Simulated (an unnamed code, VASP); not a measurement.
One calculation of BiB2As, two programs

```
CELL_PARAMETERS angstrom
3.68524 0.00000 0.00000
0.00000 3.68524 0.00000
0.00000 0.00000 5.27485
ATOMIC_POSITIONS crystal
As 0.00000 0.00000 0.00000
B 0.00000 0.50000 0.78076
B 0.50000 0.00000 0.21924
Bi 0.50000 0.50000 0.50000
```

Alike in both runs: task single point; functional r2SCAN; k mesh 6 × 6 × 4; no spin polarisation.

|  | VASP | unnamed code |
| --- | --- | --- |
| version | VASP 6.6.1 | unnamed code |
| potentials or method | VASP PAW PBE potentials, release 64 (As, B, Bi_d) | plane waves, PAW |
| plane-wave cutoff (eV) | 520 | 500 |
| occupations | gaussian, width 0.01 eV | fixed |
| valence electrons in the cell | 26 | 36 |

|  | VASP | unnamed code | unnamed code less VASP |
| --- | --- | --- | --- |
| gap on the k mesh at the Fermi level (eV) | 0.53 | 0.53 | +0.002 |
| pressure (GPa) | -5.5 | -5.5 | +0.03 |
| rms of the force components (eV/Å) | 0.039 | 0.037 | -0.0023 |

VASP's potentials were made for PBE, not for r2SCAN. VASP's potentials hold 26 valence electrons a cell and the unnamed code's 36, so a difference there can come from the potentials and not from the codes.

Spin-orbit coupling is off throughout.

Time and hardware:

|  | VASP | unnamed code |
| --- | --- | --- |
| wall time | not given | 6.8 s |
| run on | 1 core | 2 threads |
| processor | Intel Xeon 6975P-C (Granite Rapids) | Arm Neoverse V1 |
| launch command | `mpirun -np 1 vasp_std > vasp.out` | `dft run input.yaml --threads 2 --pin off --max-ram 2764MiB --backend cpu --events-out ev --progress --plain --runs-dir out` |

Each time is that of a single run on a shared host, so it is rough. A run may also have computed things that aren't shown. The unnamed code was a development build.
